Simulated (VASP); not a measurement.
# In2GaP3 (P3m1) in VASP: further runs

Aim: see how the results for In2GaP3 move with the level of theory and the settings. Levels: PBE, r2SCAN. Tasks: single point, relaxation of cell and atoms.

All numbers are computed with VASP 6.6.1; they aren't measurements. Logs are shortened: lines on timing, memory, paths and dates and some standing lists are left out, and cuts for length are marked.

## 1. The cell of the first run

Symmetry: P3m1, No. 156, trigonal system. The conventional cell has a = 4.107 Å, b = 4.107 Å, c = 10.091 Å, α = 90.00°, β = 90.00°, γ = 120.00°. Within 3.1 Å of Ga (site symmetry 3m) lie 4 P at 2.38 to 2.48 Å. Within 3.4 Å of In (site symmetry 3m) lie 4 P at 2.54 to 2.58 Å. In (site symmetry 3m) has 4 P at 2.54 to 2.57 Å within 3.4 Å. P (site symmetry 3m) has 3 Ga at 2.48 Å and 1 In at 2.58 Å within 3.3 Å. P (site symmetry 3m) has 4 In at 2.54 to 2.57 Å within 3.4 Å. Within 3.1 Å of P (site symmetry 3m) lie 1 Ga at 2.38 Å and 3 In at 2.54 Å.

## 2. Single point, PBE

INCAR

```
PREC     = Accurate       # precision mode
ENCUT    = 520            # plane-wave cutoff, eV
EDIFF    = 1E-7           # SCF threshold, eV
ISMEAR   = -1             # smearing method
SIGMA    = 0.02           # smearing width, eV
LREAL    = F              # projectors in reciprocal space
LASPH    = T              # aspherical terms in the spheres
NELM     = 80             # most SCF steps
ALGO     = Normal         # electronic algorithm
ISIF     = 2              # what is computed and relaxed
LWAVE    = F              # write WAVECAR
LCHARG   = T              # write CHGCAR
GGA      = PE             # functional
LELF     = T              # ELF
LVHAR    = T            
NBANDS   = 36             # bands
```

KPOINTS

```
regular mesh
0
Gamma
  12 12 4
```

POSCAR

```
In2GaP3
1.0
    4.1072204890      0.0000000000      0.0000000000
   -2.0536102445      3.5569572824      0.0000000000
    0.0000000000      0.0000000000     10.0914461257
Ga In P
1 2 3
Direct
    0.0000000000      0.0000000000      0.0008415831
    0.6666666667      0.3333333333      0.6734585782
    0.3333333333      0.6666666667      0.3276036497
    0.6666666667      0.3333333333      0.9292247873
    0.3333333333      0.6666666667      0.5819913810
    0.0000000000      0.0000000000      0.2368800208
```

Potentials or basis: VASP PAW PBE potentials, release 64 (Ga_d, In_d, P).

Run with:

```bash
cat potpaw_PBE.64/Ga_d/POTCAR potpaw_PBE.64/In_d/POTCAR potpaw_PBE.64/P/POTCAR > POTCAR
mpirun -np 1 vasp_std > vasp.out
```

OUTCAR:

```text
PREC = Accurate
   ENCUT = 520
   EDIFF = 1E-7
   ISMEAR = -1
   LREAL = F
   LASPH = T
   NELM = 80
   ISIF = 2
   GGA = PE

 ion  position               nearest neighbor table
   1  0.000  0.000  0.001-   6 2.38   4 2.48   4 2.48   4 2.48
   2  0.667  0.333  0.673-   5 2.54   5 2.54   5 2.54   4 2.58
   3  0.333  0.667  0.328-   6 2.54   6 2.54   6 2.54   5 2.57
   4  0.667  0.333  0.929-   1 2.48   1 2.48   1 2.48   2 2.58
   5  0.333  0.667  0.582-   2 2.54   2 2.54   2 2.54   3 2.57
   6  0.000  0.000  0.237-   1 2.38   3 2.54   3 2.54   3 2.54

  LATTYP: Found a hexagonal cell.
 ALAT       =     4.1072204890
 C/A-ratio  =     2.4570013109

  Lattice vectors:

 A1 = (   4.1072204890,   0.0000000000,   0.0000000000)
 A2 = (  -2.0536102445,   3.5569572824,   0.0000000000)
 A3 = (   0.0000000000,   0.0000000000,  10.0914461257)

Analysis of symmetry for initial positions (statically):
=====================================================================
 Subroutine PRICEL returns:
 Original cell was already a primitive cell.

 Routine SETGRP: Setting up the symmetry group for a
 hexagonal supercell.

 Subroutine GETGRP returns: Found  6 space group operations
 (whereof  6 operations were pure point group operations)
 out of a pool of 24 trial point group operations.

The static configuration has the point symmetry C_3v.

Analysis of symmetry for dynamics (positions and initial velocities):
=====================================================================
 Subroutine PRICEL returns:
 Original cell was already a primitive cell.

 Routine SETGRP: Setting up the symmetry group for a
 hexagonal supercell.

 Subroutine GETGRP returns: Found  6 space group operations
 (whereof  6 operations were pure point group operations)
 out of a pool of 24 trial point group operations.

The dynamic configuration has the point symmetry C_3v.

 Subroutine INISYM returns: Found  6 space group operations
 (whereof  6 operations are pure point group operations),
 and found     1 'primitive' translations

----------------------------------------------------------------------------------------

                                     Primitive cell

  volume of cell :     147.4280

  direct lattice vectors                    reciprocal lattice vectors
     4.107220489  0.000000000  0.000000000     0.243473659  0.140569582  0.000000000
    -2.053610245  3.556957282  0.000000000     0.000000000  0.281139165  0.000000000
     0.000000000  0.000000000 10.091446126     0.000000000  0.000000000  0.099093825

  length of vectors
     4.107220489  4.107220489 10.091446126     0.281139165  0.281139165  0.099093825

  position of ions in fractional coordinates (direct lattice)
     0.000000000  0.000000000  0.000841583
     0.666666667  0.333333333  0.673458578
     0.333333333  0.666666667  0.327603650
     0.666666667  0.333333333  0.929224787
     0.333333333  0.666666667  0.581991381
     0.000000000  0.000000000  0.236880021

  ion indices of the primitive-cell ions
   primitive index   ion index
                 1           1
                 2           2
                 3           3
                 4           4
                 5           5
                 6           6

----------------------------------------------------------------------------------------

 KPOINTS: regular mesh

Automatic generation of k-mesh.
 Grid dimensions read from file:
 generate k-points for:   12   12    4

 Generating k-lattice:

  Cartesian coordinates                     Fractional coordinates (reciprocal lattice)
     0.020289472  0.011714132  0.000000000     0.083333333 -0.000000000  0.000000000
     0.000000000  0.023428264  0.000000000     0.000000000  0.083333333  0.000000000
     0.000000000  0.000000000  0.024773456     0.000000000  0.000000000  0.250000000

  Length of vectors
     0.023428264  0.023428264  0.024773456

  Shift w.r.t. Gamma in fractional coordinates (k-lattice)
     0.000000000  0.000000000  0.000000000

 Subroutine IBZKPT returns following result:
 ===========================================

 Found     69 irreducible k-points:

 Following reciprocal coordinates:
            Coordinates               Weight
  0.000000  0.000000  0.000000      1.000000
  0.083333 -0.000000  0.000000      6.000000
  0.166667 -0.000000  0.000000      6.000000
  0.250000  0.000000  0.000000      6.000000
  0.333333 -0.000000  0.000000      6.000000
  0.416667  0.000000  0.000000      6.000000
[... 16 lines left out ...]
  0.166667 -0.000000  0.250000      6.000000
  0.000000  0.166667  0.250000      6.000000
 [... further k-points ...]
   k-points           NKPTS =     69   k-points in BZ     NKDIM =     69   number of bands    NBANDS=     36
   number of dos      NEDOS =    301   number of ions     NIONS =      6
   total plane-waves  NPLWV =  81920
   dimension x,y,z NGX =    32 NGY =   32 NGZ =   80
   dimension x,y,z NGXF=    64 NGYF=   64 NGZF=  160
   ions per type =               1   2   3
   NGX,Y,Z   is equivalent  to a cutoff of  12.95, 12.95, 13.18 a.u.
   NGXF,Y,Z  is equivalent  to a cutoff of  25.90, 25.90, 26.36 a.u.
 SYSTEM =  unknown system
   PREC   = accura    normal or accurate (medium, high low for compatibility)
   ISTART =      0    job   : 0-new  1-cont  2-samecut
   ICHARG =      2    charge: 1-file 2-atom 10-const
   ISPIN  =      1    spin polarized calculation?
   LNONCOLLINEAR =      F non collinear calculations
   LSORBIT =      F    spin-orbit coupling
   LASPH  =      T    aspherical Exc in radial PAW
   ENCUT  =  520.0 eV  38.22 Ry    6.18 a.u.   7.64  7.64 18.76*2*pi/ulx,y,z
   NELM   =     80;   NELMIN=  2; NELMDL= -5     # of ELM steps
   EDIFF  = 0.1E-06   stopping-criterion for ELM
   LREAL  =      F    real-space projection
   EDIFFG = 0.1E-05   stopping-criterion for IOM
   NSW    =      0    number of steps for IOM
   IBRION =     -1    ionic relax: 0-MD 1-quasi-New 2-CG
   NFREE  =      0    steps in history (QN), initial steepest desc. (CG)
   ISIF   =      2    stress and relaxation
   ISYM   =      2    0-nonsym 1-usesym 2-fastsym
   POTIM  = 0.5000    time-step for ionic-motion
   TEBEG  =    0.0;   TEEND  =   0.0 temperature during run
   PSTRESS=    0.0 pullay stress
   NELECT =      54.0000    total number of electrons
   NUPDOWN=      -1.0000    fix difference up-down
   EMIN   =  10.00;   EMAX   =-10.00  energy-range for DOS
   EFERMI =   0.00;   METHOD = LEGACY
   ISMEAR =    -1;   SIGMA  =   0.02  broadening in eV -4-tet -1-fermi 0-gaus
   EFERMI_NEDOS =   21; number of points for ismear=-14 and -15
   IALGO  =     38    algorithm
   IMIX   =      4    mixing-type and parameters
     AMIX     =   0.40;   BMIX     =  1.00
     AMIX_MAG =   1.60;   BMIX_MAG =  1.00
  volume/ion in A,a.u.               =      24.57       165.82
  Fermi-wavevector in a.u.,A,eV,Ry     =   1.171330  2.213493 18.667394  1.372015
  Thomas-Fermi vector in A             =   2.307776
   LORBIT       =      0    0 simple, 1 ext, 2 COOP (PROOUT), +10 PAW based schemes
   GGA     = PE    functional components
   LHFCALC =     F    Hartree Fock is set to
   AEXX    =    0.0000 exact exchange contribution
   IVDW    =     0    specifies the selected vdW correction
   LEPSILON=     F    determine dielectric tensor
   LRPA    =     F    only Hartree local field effects (RPA)
 non-spin polarized calculation
  energy-cutoff  :      520.00
  volume of cell :      147.43
 maximum number of plane-waves:      4015
 NGX is ok and might be reduce to    32
   NGX = 15   NGY = 15   NGZ = 37

 number of electron      53.9999992 magnetization

 Free energy of the ion-electron system (eV)
  ---------------------------------------------------
  ext. energy  EPLUGINS =         0.00000000
  ---------------------------------------------------
  free energy    TOTEN  =       -25.75513170 eV

  energy without entropy =      -25.75513163  energy(sigma->0) =      -25.75513166

 E-fermi :   4.8749     XC(G=0):  -9.2565

 val. band max:        4.6560973493   @ k =   0.0000   0.0000   0.0000
 cond. band min:       5.0776394073   @ k =   0.0000   0.0000   0.0000
 fundamental gap:      0.4215420580
 Fermi energy:         4.8749184958

 k-point     1 :       0.0000    0.0000    0.0000
  band No.  band energies     occupation
      1     -10.0328      2.00000
      2      -9.9775      2.00000
      3      -9.9775      2.00000
      4      -9.9241      2.00000
      5      -9.9241      2.00000
      6      -9.5764      2.00000
[... 28 lines left out ...]
     35       9.3108      0.00000
     36       9.7044      0.00000

 k-point     2 :       0.0833   -0.0000    0.0000
  band No.  band energies     occupation
      1     -10.0323      2.00000
      2      -9.9795      2.00000
      3      -9.9760      2.00000
      4      -9.9248      2.00000
      5      -9.9240      2.00000
      6      -9.5800      2.00000
[... 28 lines left out ...]
     35       9.4492      0.00000
     36       9.5558      0.00000

 k-point     3 :       0.1667   -0.0000    0.0000
  band No.  band energies     occupation
      1     -10.0312      2.00000
      2      -9.9848      2.00000
      3      -9.9720      2.00000
      4      -9.9267      2.00000
      5      -9.9235      2.00000
      6      -9.5914      2.00000
[... 28 lines left out ...]
     35       9.4696      0.00000
     36       9.8346      0.00000
[... 742 lines left out ...]
 k-point    23 :       0.1667   -0.0000    0.2500
  band No.  band energies     occupation
      1     -10.0312      2.00000
      2      -9.9848      2.00000
      3      -9.9719      2.00000
      4      -9.9267      2.00000
      5      -9.9235      2.00000
      6      -9.5904      2.00000
[... 28 lines left out ...]
     35       9.6055      0.00000
     36       9.8164      0.00000

 k-point    24 :       0.0000    0.1667    0.2500
  band No.  band energies     occupation
      1     -10.0312      2.00000
      2      -9.9848      2.00000
      3      -9.9720      2.00000
      4      -9.9267      2.00000
      5      -9.9235      2.00000
      6      -9.5910      2.00000
[... 28 lines left out ...]
     35       9.4013      0.00000
     36       9.9838      0.00000

 [... further k-points ...]
[... 5 lines left out ...]
  --------------------------------------------------------------------------------------
  -------------------------------------------------------------------------------------
  Total        0.0222803      0.0222803     -0.0023775      0.0000000      0.0000000      0.0000000
  in kB        0.2421319      0.2421319     -0.0258378      0.0000000      0.0000000      0.0000000
  external PRESSURE =       0.1528087 kB  Pullay stress =       0.0000000 kB

 VOLUME and BASIS-vectors are now :
 -----------------------------------------------------------------------------
  energy-cutoff  :      520.00
  volume of cell :      147.43
      direct lattice vectors                 reciprocal lattice vectors
     4.107220489  0.000000000  0.000000000     0.243473659  0.140569582  0.000000000
    -2.053610245  3.556957282  0.000000000     0.000000000  0.281139165  0.000000000
     0.000000000  0.000000000 10.091446126     0.000000000  0.000000000  0.099093825

 POSITION                                       TOTAL-FORCE (eV/Angst)
 -----------------------------------------------------------------------------------
      0.00000      0.00000      0.00849         0.000000      0.000000      0.008020
      2.05361      1.18565      6.79617        -0.000000     -0.000000      0.000678
     -0.00000      2.37130      3.30599        -0.000000      0.000000     -0.000106
      2.05361      1.18565      9.37722         0.000000      0.000000     -0.007650
     -0.00000      2.37130      5.87313        -0.000000      0.000000     -0.000518
      0.00000      0.00000      2.39046        -0.000000     -0.000000     -0.000424
 -----------------------------------------------------------------------------------
    total drift:                               -0.000002      0.000001     -0.000136

  FREE ENERGIE OF THE ION-ELECTRON SYSTEM (eV)
  ---------------------------------------------------
  free  energy   TOTEN  =       -25.7551316962 eV

  energy  without entropy=      -25.7551316316  energy(sigma->0) =      -25.75513166
```

It took 3.8 min on 1 thread of Intel Xeon 6975P-C (Granite Rapids), shared host; peak memory 0.49 GiB.

Results:

```
Free energy            : -25.7551 eV
Pressure               : 0.0 GPa
Largest force          : 0.008 eV/Å
Band gap on the k mesh : 0.42 eV, direct
```

Forces on the atoms (eV/Å):
```
Ga   0.000  0.000  0.008
In   0.000  0.000  0.001
In   0.000  0.000  0.000
P    0.000  0.000 -0.008
P    0.000  0.000 -0.001
P    0.000  0.000  0.000
```

Caveat: spin-orbit coupling is left out, which moves the levels of the heavy elements. A k mesh can miss the band edges.

(Part 1 of 2 ends here.)
